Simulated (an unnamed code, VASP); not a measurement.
In2SbSe3: VASP beside the unnamed code

```
In Sb Se
1.0
     7.36373    0.00000    0.00000
    -3.68186    6.37717    0.00000
     0.00000    0.00000    3.63926
In Sb Se
2 1 3
Direct
  0.33333 0.66667 0.00000
  0.66667 0.33333 0.00000
  0.00000 0.00000 0.00000
  0.50000 0.00000 0.50000
  0.00000 0.50000 0.50000
  0.50000 0.50000 0.50000
```

Change from the starting cell: species swapped into the LaGe2Ir3 type (P6/mmm, No. 191).

Alike in both runs: functional PBE; k mesh 6 × 6 × 10; occupations gaussian, width 0.1 eV; no spin polarisation.

The unnamed code relaxed the structure, and its values are those at the end. VASP's run is a single point on that final structure, the one shown.

```csv
,VASP,unnamed code
version,VASP 6.6.1,unnamed code
potentials or method,"VASP PAW PBE potentials, release 64 (In_d, Sb, Se)","scalar-relativistic, plane waves, PAW"
plane-wave cutoff (eV),520,420
valence electrons in the cell,49,89
```

The unnamed code gave:

| Item | Value |
| --- | --- |
| gap on the k mesh at the Fermi level (eV) | none |
| pressure (GPa) | 0.0 |

Question: Estimate VASP's values.

Answer: gap on the k mesh at the Fermi level (eV): none; pressure (GPa): 0.1.

A gap of «none» marks a metal or a gap that the smearing closes. With one functional, cell and mesh, what is left measures potentials, basis and numerics. VASP's potentials hold 49 valence electrons a cell and the unnamed code's 89, so a difference there can come from the potentials and not from the codes.

Spin-orbit coupling is off throughout.

How long it took:

|  | VASP | unnamed code |
| --- | --- | --- |
| wall time | not given | 28 s |
| run on | 1 core | 1 thread |
| processor | Intel Xeon 6975P-C (Granite Rapids) | AMD EPYC 9R45 (Zen 5) |
| launch command | `mpirun -np 1 vasp_std > vasp.out` | `dft run input.yaml --threads 1 --pin off --max-ram 2560MiB --backend cpu --events-out ev --progress --plain --runs-dir out` |

Each time is that of a single run on a shared host, so it is rough. The unnamed code's time covers its whole relaxation, of 4 steps. The unnamed code was a development build. These times show the scale of the cost.
